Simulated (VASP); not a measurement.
# Al12O in VASP: a series of runs, part 2 of 2

VASP 6.6.1. The steps go on from the part before.

## (3) Single point, LDA

The input, INCAR:

```
ALGO = Normal
DIPOL = 0.5 0.5 0.325
EDIFF = 1E-6
ENCUT = 520
GGA = CA
IDIPOL = 3
ISIF = 2
ISMEAR = 0
LASPH = T
LCHARG = F
LDIPOL = T
LREAL = F
LWAVE = F
NBANDS = 33
NELM = 80
PREC = Accurate
SIGMA = 0.1
```

The input, KPOINTS:

```
k-points
0
Gamma
  6 6 1
```

The input, POSCAR:

```
Al12O
1.0
    5.6336864727      0.0000000000      0.0000000000
   -2.8168432363      4.8789156023      0.0000000000
    0.0000000000      0.0000000000     20.0321727095
Al O
12 1
Direct
    0.3333333333      0.1666666667      0.1996787896
    0.3333333333      0.6666666667      0.1996787896
    0.8333333333      0.1666666667      0.1996787896
    0.8333333333      0.6666666667      0.1996787896
    0.1666666667      0.3333333333      0.3128097176
    0.1666666667      0.8333333333      0.3128097176
    0.6666666667      0.3333333333      0.3128097176
    0.6666666667      0.8333333333      0.3128097176
    0.0000000000      0.0000000000      0.4259234799
    0.0000000000      0.5000000000      0.4259234799
    0.5000000000      0.0000000000      0.4259234799
    0.5000000000      0.5000000000      0.4259234799
    0.1666666667      0.3333333333      0.4691344936
```

Potentials or basis: VASP PAW LDA potentials, release 64 (Al, O).

The run is started by

```console
cat potpaw_LDA.64/Al/POTCAR potpaw_LDA.64/O/POTCAR > POTCAR
mpirun -np 1 vasp_std > vasp.out
```

OUTCAR:

```text
EDIFF = 1E-6
   ENCUT = 520
   GGA = CA
   ISIF = 2
   ISMEAR = 0
   LASPH = T
   LREAL = F
   NELM = 80
   PREC = Accurate

 ion  position               nearest neighbor table
   1  0.333  0.167  0.200-   5 2.79   6 2.79   7 2.79   2 2.82   2 2.82   3 2.82   3 2.82   4 2.82
                             4 2.82
   2  0.333  0.667  0.200-   6 2.79   5 2.79   8 2.79   1 2.82   1 2.82   4 2.82   4 2.82   3 2.82
                             3 2.82
   3  0.833  0.167  0.200-   7 2.79   8 2.79   5 2.79   4 2.82   4 2.82   1 2.82   1 2.82   2 2.82
                             2 2.82
   4  0.833  0.667  0.200-   8 2.79   7 2.79   6 2.79   3 2.82   3 2.82   2 2.82   2 2.82   1 2.82
                             1 2.82
   5  0.167  0.333  0.313-   9 2.79  12 2.79  10 2.79   1 2.79   2 2.79   3 2.79   6 2.82   6 2.82
                             7 2.82   7 2.82   8 2.82   8 2.82
   6  0.167  0.833  0.313-  10 2.79  11 2.79   9 2.79   2 2.79   1 2.79   4 2.79   5 2.82   5 2.82
                             8 2.82   8 2.82   7 2.82   7 2.82
   7  0.667  0.333  0.313-  11 2.79  10 2.79  12 2.79   3 2.79   4 2.79   1 2.79   8 2.82   8 2.82
                             5 2.82   5 2.82   6 2.82   6 2.82
   8  0.667  0.833  0.313-  12 2.79   9 2.79  11 2.79   4 2.79   3 2.79   2 2.79   7 2.82   7 2.82
                             6 2.82   6 2.82   5 2.82   5 2.82
   9  0.000  0.000  0.426-  13 1.84   5 2.79   8 2.79   6 2.79  10 2.82  10 2.82  11 2.82  11 2.82
                            12 2.82  12 2.82
  10  0.000  0.500  0.426-  13 1.84   6 2.79   7 2.79   5 2.79   9 2.82   9 2.82  12 2.82  12 2.82
                            11 2.82  11 2.82
  11  0.500  0.000  0.426-   7 2.79   6 2.79   8 2.79  12 2.82  12 2.82   9 2.82   9 2.82  10 2.82
                            10 2.82
  12  0.500  0.500  0.426-  13 1.84   8 2.79   5 2.79   7 2.79  11 2.82  11 2.82  10 2.82  10 2.82
                             9 2.82   9 2.82
  13  0.167  0.333  0.469-   9 1.84  12 1.84  10 1.84

  LATTYP: Found a hexagonal cell.
 ALAT       =     5.6336864727
 C/A-ratio  =     3.5557840868

  Lattice vectors:

 A1 = (   5.6336864727,   0.0000000000,   0.0000000000)
 A2 = (  -2.8168432363,   4.8789156023,   0.0000000000)
 A3 = (   0.0000000000,   0.0000000000,  20.0321727095)

Analysis of symmetry for initial positions (statically):
=====================================================================
 Subroutine PRICEL returns:
 Original cell was already a primitive cell.

 Routine SETGRP: Setting up the symmetry group for a
 hexagonal supercell.

 Subroutine GETGRP returns: Found  6 space group operations
 (whereof  2 operations were pure point group operations)
 out of a pool of 24 trial point group operations.

The static configuration has the point symmetry C_1h.
 The point group associated with its full space group is C_3v.

Analysis of symmetry for dynamics (positions and initial velocities):
=====================================================================
 Subroutine PRICEL returns:
 Original cell was already a primitive cell.

 Routine SETGRP: Setting up the symmetry group for a
 hexagonal supercell.

 Subroutine GETGRP returns: Found  6 space group operations
 (whereof  2 operations were pure point group operations)
 out of a pool of 24 trial point group operations.

The dynamic configuration has the point symmetry C_1h.
 The point group associated with its full space group is C_3v.

 Subroutine INISYM returns: Found  6 space group operations
 (whereof  2 operations are pure point group operations),
[... 97 lines left out ...]
   LASPH  =      T    aspherical Exc in radial PAW
   ENCUT  =  520.0 eV  38.22 Ry    6.18 a.u.  10.47 10.47 37.25*2*pi/ulx,y,z
   NELM   =     80;   NELMIN=  2; NELMDL= -5     # of ELM steps
   EDIFF  = 0.1E-05   stopping-criterion for ELM
   LREAL  =      F    real-space projection
   EDIFFG = 0.1E-04   stopping-criterion for IOM
   NSW    =      0    number of steps for IOM
   IBRION =     -1    ionic relax: 0-MD 1-quasi-New 2-CG
   NFREE  =      0    steps in history (QN), initial steepest desc. (CG)
   ISIF   =      2    stress and relaxation
   ISYM   =      2    0-nonsym 1-usesym 2-fastsym
   POTIM  = 0.5000    time-step for ionic-motion
   TEBEG  =    0.0;   TEEND  =   0.0 temperature during run
   PSTRESS=    0.0 pullay stress
   NELECT =      42.0000    total number of electrons
   NUPDOWN=      -1.0000    fix difference up-down
   EMIN   =  10.00;   EMAX   =-10.00  energy-range for DOS
   EFERMI =   0.00;   METHOD = LEGACY
   ISMEAR =     0;   SIGMA  =   0.10  broadening in eV -4-tet -1-fermi 0-gaus
   EFERMI_NEDOS =   21; number of points for ismear=-14 and -15
   IALGO  =     38    algorithm
   IMIX   =      4    mixing-type and parameters
     AMIX     =   0.40;   BMIX     =  1.00
     AMIX_MAG =   1.60;   BMIX_MAG =  1.00
  volume/ion in A,a.u.               =      42.35       285.82
  Fermi-wavevector in a.u.,A,eV,Ry     =   0.694294  1.312025  6.558604  0.482044
  Thomas-Fermi vector in A             =   1.776747
   LORBIT       =      0    0 simple, 1 ext, 2 COOP (PROOUT), +10 PAW based schemes
   GGA     = CA    functional components
   LHFCALC =     F    Hartree Fock is set to
   AEXX    =    0.0000 exact exchange contribution
   IVDW    =     0    specifies the selected vdW correction
   LEPSILON=     F    determine dielectric tensor
   LRPA    =     F    only Hartree local field effects (RPA)
 non-spin polarized calculation
 Gauss-broadening in eV      SIGMA  =   0.10
  energy-cutoff  :      520.00
  volume of cell :      550.61
 maximum number of plane-waves:     14919
 NGX is ok and might be reduce to    42

 dipolmoment           0.000000      0.000000     -0.209274 electrons x Angstroem

 number of electron      42.0000003 magnetization

 dipolmoment           0.000000      0.000000      0.025173 electrons x Angstroem

 Free energy of the ion-electron system (eV)
  ---------------------------------------------------
  ext. energy  EPLUGINS =         0.00000000
  ---------------------------------------------------
  free energy    TOTEN  =       -56.66829005 eV

  energy without entropy =      -56.62977219  energy(sigma->0) =      -56.64903112

 E-fermi :   0.2988     XC(G=0):  -4.6145

 val. band max:        0.2537211941   @ k =   0.3333  -0.0000   0.0000
 cond. band min:       0.3129579767   @ k =   0.5000  -0.0000   0.0000
 fundamental gap:      0.0592367826
 Fermi energy:         0.2988226840

 k-point     1 :       0.0000    0.0000    0.0000
  band No.  band energies     occupation
      1     -19.8749      2.00000
      2     -10.5250      2.00000
      3      -8.6280      2.00000
      4      -6.8427      2.00000
      5      -6.8427      2.00000
      6      -5.7645      2.00000
[... 241 lines left out ...]
     32       3.6133      0.00000
     33       3.7064      0.00000

------------------------ aborting loop because EDIFF is reached ----------------------------------------

 vacuum level on the upper side and lower side of the slab       (xc-potential included)         0.046        -0.111

  FORCE on cell =-STRESS in cart. coord.  units (eV):
  Direction    XX          YY          ZZ          XY          YZ          ZX
  --------------------------------------------------------------------------------------
  -------------------------------------------------------------------------------------
  Total       -3.1474749     -3.1474749      2.0364177     -0.0000000      0.0000000      0.0000000
  in kB       -9.1585944     -9.1585944      5.9256147     -0.0000000      0.0000000      0.0000000
  external PRESSURE =      -4.1305247 kB  Pullay stress =       0.0000000 kB

 VOLUME and BASIS-vectors are now :
 -----------------------------------------------------------------------------
  energy-cutoff  :      520.00
  volume of cell :      550.61
      direct lattice vectors                 reciprocal lattice vectors
     5.633686473  0.000000000  0.000000000     0.177503666  0.102481789  0.000000000
    -2.816843236  4.878915602  0.000000000     0.000000000  0.204963578  0.000000000
     0.000000000  0.000000000 20.032172709     0.000000000  0.000000000  0.049919697

 POSITION                                       TOTAL-FORCE (eV/Angst)
 -----------------------------------------------------------------------------------
      1.40842      0.81315      4.00000        -0.054380      0.031396     -0.091831
     -0.00000      3.25261      4.00000        -0.000000     -0.062793     -0.091831
      4.22526      0.81315      4.00000         0.054380      0.031396     -0.091831
      2.81684      3.25261      4.00000        -0.000000      0.000000     -0.171796
      0.00000      1.62631      6.26626        -0.000000      0.000000     -0.405110
     -1.40842      4.06576      6.26626         0.024442      0.014112      0.138809
      2.81684      1.62631      6.26626        -0.000000     -0.028223      0.138809
      1.40842      4.06576      6.26626        -0.024442      0.014112      0.138809
      0.00000      0.00000      8.53217        -0.000000     -0.458303      0.245502
     -1.40842      2.43946      8.53217        -0.396902      0.229152      0.245502
      2.81684      0.00000      8.53217        -0.000000      0.000000     -0.374228
      1.40842      2.43946      8.53217         0.396902      0.229152      0.245502
      0.00000      1.62631      9.39778        -0.000000      0.000000      0.073694
 -----------------------------------------------------------------------------------
    total drift:                               -0.000000      0.000000     -0.000270

  FREE ENERGIE OF THE ION-ELECTRON SYSTEM (eV)
  ---------------------------------------------------
  free  energy   TOTEN  =       -56.6682900506 eV

  energy  without entropy=      -56.6297721918  energy(sigma->0) =      -56.64903112

 vacuum level on the upper side and lower side of the slab         4.516         4.346
```

It took 2.2 min on 1 thread of Intel Xeon 6975P-C (Granite Rapids), shared host; peak memory 0.46 GiB.

What came out:

* Free energy: -56.6683 eV
* Largest force: 0.520 eV/Å
* Band gap on the k mesh: zero (bands 21 and 22 overlap by 0.45 eV)

Forces in eV/Å, atoms in the order of the input:
```
Al  -0.054  0.031 -0.092
Al   0.000 -0.063 -0.092
Al   0.054  0.031 -0.092
Al   0.000  0.000 -0.172
Al   0.000  0.000 -0.405
Al   0.024  0.014  0.139
Al   0.000 -0.028  0.139
Al  -0.024  0.014  0.139
Al   0.000 -0.458  0.246
Al  -0.397  0.229  0.246
Al   0.000  0.000 -0.374
Al   0.397  0.229  0.246
O    0.000  0.000  0.074
```

## (4) Single point, LDA

The input, INCAR:

```
SYSTEM = Al12O
ALGO = Normal
DIPOL = 0.5 0.5 0.325
EDIFF = 1E-6
ENCUT = 520
GGA = CA
IDIPOL = 3
ISIF = 2
ISMEAR = 0
LASPH = .True.
LCHARG = .False.
LDIPOL = .True.
LREAL = .False.
LWAVE = .False.
NBANDS = 33
NELM = 80
PREC = Accurate
SIGMA = 0.1
```

The input, KPOINTS:

```
k-points
0
Gamma
  6 6 1
  0 0 0
```

POSCAR: that of step 3 with these lines changed.

```diff
@@ -20,2 +20,2 @@
     0.5000000000      0.5000000000      0.4259234799
-    0.1666666667      0.3333333333      0.4691344936
+    0.3333333333      0.1666666667      0.4673215271
```

Potentials or basis: VASP PAW LDA potentials, release 64 (Al, O).

The run is started by

```console
cat potpaw_LDA.64/Al/POTCAR potpaw_LDA.64/O/POTCAR > POTCAR
mpirun -np 1 vasp_std > vasp.out
```

OUTCAR:

```text
SYSTEM = Al12O
   EDIFF = 1E-6
   ENCUT = 520
   GGA = CA
   ISIF = 2
   ISMEAR = 0
   LASPH = .True.
   LREAL = .False.
   NELM = 80
   PREC = Accurate

 ion  position               nearest neighbor table
   1  0.333  0.167  0.200-   5 2.79   6 2.79   7 2.79   2 2.82   2 2.82   3 2.82   3 2.82   4 2.82
                             4 2.82
   2  0.333  0.667  0.200-   6 2.79   5 2.79   8 2.79   1 2.82   1 2.82   4 2.82   4 2.82   3 2.82
                             3 2.82
   3  0.833  0.167  0.200-   7 2.79   8 2.79   5 2.79   4 2.82   4 2.82   1 2.82   1 2.82   2 2.82
                             2 2.82
   4  0.833  0.667  0.200-   8 2.79   7 2.79   6 2.79   3 2.82   3 2.82   2 2.82   2 2.82   1 2.82
                             1 2.82
   5  0.167  0.333  0.313-   9 2.79  12 2.79  10 2.79   1 2.79   2 2.79   3 2.79   6 2.82   6 2.82
                             7 2.82   7 2.82   8 2.82   8 2.82
   6  0.167  0.833  0.313-  10 2.79  11 2.79   9 2.79   2 2.79   1 2.79   4 2.79   5 2.82   5 2.82
                             8 2.82   8 2.82   7 2.82   7 2.82
   7  0.667  0.333  0.313-  11 2.79  10 2.79  12 2.79   3 2.79   4 2.79   1 2.79   8 2.82   8 2.82
                             5 2.82   5 2.82   6 2.82   6 2.82
   8  0.667  0.833  0.313-  12 2.79   9 2.79  11 2.79   4 2.79   3 2.79   2 2.79   7 2.82   7 2.82
                             6 2.82   6 2.82   5 2.82   5 2.82
   9  0.000  0.000  0.426-  13 1.83   5 2.79   8 2.79   6 2.79  10 2.82  10 2.82  11 2.82  11 2.82
                            12 2.82  12 2.82
  10  0.000  0.500  0.426-   6 2.79   7 2.79   5 2.79   9 2.82   9 2.82  12 2.82  12 2.82  11 2.82
                            11 2.82
  11  0.500  0.000  0.426-  13 1.83   7 2.79   6 2.79   8 2.79  12 2.82  12 2.82   9 2.82   9 2.82
                            10 2.82  10 2.82
  12  0.500  0.500  0.426-  13 1.83   8 2.79   5 2.79   7 2.79  11 2.82  11 2.82  10 2.82  10 2.82
                             9 2.82   9 2.82
  13  0.333  0.167  0.467-  12 1.83   9 1.83  11 1.83

  LATTYP: Found a hexagonal cell.
 ALAT       =     5.6336864727
 C/A-ratio  =     3.5557840868

  Lattice vectors:

 A1 = (   5.6336864727,   0.0000000000,   0.0000000000)
 A2 = (  -2.8168432363,   4.8789156023,   0.0000000000)
 A3 = (   0.0000000000,   0.0000000000,  20.0321727095)

Analysis of symmetry for initial positions (statically):
[... 180 lines left out ...]
  free energy    TOTEN  =       -57.14758478 eV

  energy without entropy =      -57.11053357  energy(sigma->0) =      -57.12905918

 E-fermi :   0.3261     XC(G=0):  -4.6048

 val. band max:        0.2930399354   @ k =   0.3333   0.1667   0.0000
 cond. band min:       0.3880792615   @ k =   0.1667  -0.0000   0.0000
 fundamental gap:      0.0950393260
 Fermi energy:         0.3260793190

 k-point     1 :       0.0000    0.0000    0.0000
  band No.  band energies     occupation
      1     -19.9346      2.00000
      2     -10.4945      2.00000
      3      -8.5741      2.00000
      4      -6.9288      2.00000
      5      -6.9288      2.00000
      6      -5.7205      2.00000
[... 241 lines left out ...]
     32       3.6970      0.00000
     33       3.8820      0.00000

------------------------ aborting loop because EDIFF is reached ----------------------------------------

 vacuum level on the upper side and lower side of the slab       (xc-potential included)         0.022        -0.087

  FORCE on cell =-STRESS in cart. coord.  units (eV):
  Direction    XX          YY          ZZ          XY          YZ          ZX
  --------------------------------------------------------------------------------------
  -------------------------------------------------------------------------------------
  Total       -2.4968258     -2.4968258      0.8736067     -0.0000000     -0.0000000     -0.0000000
  in kB       -7.2653207     -7.2653207      2.5420408     -0.0000000     -0.0000000     -0.0000000
  external PRESSURE =      -3.9962002 kB  Pullay stress =       0.0000000 kB

 VOLUME and BASIS-vectors are now :
 -----------------------------------------------------------------------------
  energy-cutoff  :      520.00
  volume of cell :      550.61
      direct lattice vectors                 reciprocal lattice vectors
     5.633686473  0.000000000  0.000000000     0.177503666  0.102481789  0.000000000
    -2.816843236  4.878915602  0.000000000     0.000000000  0.204963578  0.000000000
     0.000000000  0.000000000 20.032172709     0.000000000  0.000000000  0.049919697

 POSITION                                       TOTAL-FORCE (eV/Angst)
 -----------------------------------------------------------------------------------
      1.40842      0.81315      4.00000         0.000000     -0.000000     -0.012954
     -0.00000      3.25261      4.00000        -0.007269     -0.004197     -0.089261
      4.22526      0.81315      4.00000         0.000000      0.008393     -0.089261
      2.81684      3.25261      4.00000         0.007269     -0.004197     -0.089261
      0.00000      1.62631      6.26626        -0.035151      0.020294      0.067981
     -1.40842      4.06576      6.26626        -0.000000     -0.040589      0.067981
      2.81684      1.62631      6.26626         0.035151      0.020294      0.067981
      1.40842      4.06576      6.26626         0.000000     -0.000000     -0.018264
      0.00000      0.00000      8.53217        -0.464205     -0.268009      0.143435
     -1.40842      2.43946      8.53217         0.000000     -0.000000     -0.398495
      2.81684      0.00000      8.53217         0.464205     -0.268009      0.143435
      1.40842      2.43946      8.53217         0.000000      0.536018      0.143435
      1.40842      0.81315      9.36147         0.000000      0.000000      0.063249
 -----------------------------------------------------------------------------------
    total drift:                                0.000000     -0.000000      0.000220

  FREE ENERGIE OF THE ION-ELECTRON SYSTEM (eV)
  ---------------------------------------------------
  free  energy   TOTEN  =       -57.1475847809 eV

  energy  without entropy=      -57.1105335702  energy(sigma->0) =      -57.12905918

 vacuum level on the upper side and lower side of the slab         4.454         4.324
```

OSZICAR:

```text
N       E                     dE             d eps       ncg     rms          rms(c)
DAV:   1     0.189343637878E+03    0.18934E+03   -0.13587E+04   462   0.927E+02
DAV:   2    -0.321703713614E+02   -0.22151E+03   -0.21294E+03   623   0.174E+02
DAV:   3    -0.604592641382E+02   -0.28289E+02   -0.27765E+02   666   0.601E+01
[... 18 lines left out ...]
DAV:  22    -0.571475788123E+02   -0.26740E-04   -0.43178E-06   579   0.798E-03    0.293E-03
DAV:  23    -0.571475820351E+02   -0.32228E-05   -0.44552E-07   435   0.328E-03    0.172E-03
DAV:  24    -0.571475836325E+02   -0.15975E-05   -0.29461E-07   394   0.276E-03    0.575E-04
DAV:  25    -0.571475847816E+02   -0.11491E-05   -0.20059E-07   390   0.208E-03    0.195E-04
DAV:  26    -0.571475847809E+02    0.75670E-09   -0.60426E-08   404   0.104E-03
   1 F= -.57147585E+02 E0= -.57129059E+02  d E =-.370512E-01
```

stdout:

```text
POSCAR found type information on POSCAR AlO
 POSCAR found :  2 types and      13 ions
 scaLAPACK will be used
 LDA part: xc-table for (Slater(with rela. corr.)+CA(PZ))
 , standard interpolation
 POSCAR, INCAR and KPOINTS ok, starting setup
 FFT: planning ... GRIDC
 FFT: planning ... GRID_SOFT
 FFT: planning ... GRID
 WAVECAR not read
 entering main loop
```

It took 2.5 min on 1 thread of Intel Xeon 6975P-C (Granite Rapids), shared host; peak memory 0.47 GiB.

What came out:

- Free energy: -57.1476 eV
- Largest force: 0.555 eV/Å
- Band gap on the k mesh: zero (bands 21 and 22 overlap by 0.53 eV)

Forces in eV/Å, atoms in the order of the input:
```
Al   0.000  0.000 -0.013
Al  -0.007 -0.004 -0.089
Al   0.000  0.008 -0.089
Al   0.007 -0.004 -0.089
Al  -0.035  0.020  0.068
Al   0.000 -0.041  0.068
Al   0.035  0.020  0.068
Al   0.000  0.000 -0.018
Al  -0.464 -0.268  0.143
Al   0.000  0.000 -0.398
Al   0.464 -0.268  0.143
Al   0.000  0.536  0.143
O    0.000  0.000  0.063
```

## (5) Overview

```tsv
cell	gap on the mesh (eV)	largest force (eV/Å)
as given, atomic positions A	none	0.55
as given, atomic positions B	none	0.52
as given, atomic positions C	none	0.55
```

Alike in all rows: task single point; level LDA; potentials or basis VASP PAW LDA potentials, release 64 (Al, O); no spin polarisation; k mesh 6 × 6 × 1; cutoff (eV) 520; smearing gaussian 0.1 eV.

Absolute energies hang on the potentials; compare differences alone.

The gap in the log of VASP goes by the Fermi energy; the results here count the filled bands.